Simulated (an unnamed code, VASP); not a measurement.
One calculation of Co, two programs

```
Co
1.0
    -1.40484    1.40484    1.40484
     1.40484   -1.40484    1.40484
     1.40484    1.40484   -1.40484
Co
1
Direct
  0.00000 0.00000 0.00000
```

Alike in both runs: task single point; functional PBE; k mesh 20 × 20 × 20; occupations gaussian, width 0.05 eV; non-collinear spin, spin-orbit coupling.

|  | VASP | unnamed code |
| --- | --- | --- |
| version | VASP 6.6.1 | unnamed code |
| potentials or method | VASP PAW PBE potentials, release 64 (Co) | plane waves, PAW |
| plane-wave cutoff (eV) | 520 | 420 |
| valence electrons in the cell | 9 | 17 |

|  | VASP | unnamed code | unnamed code less VASP |
| --- | --- | --- | --- |
| pressure (GPa) | -0.8 | 0.0 | +0.76 |
| net moment per atom (μB) | 1.72 | 1.74 | +0.018 |

VASP's potentials hold 9 valence electrons a cell and the unnamed code's 17, so a difference there can come from the potentials and not from the codes. The unnamed code's warnings: stress scf threshold loose.
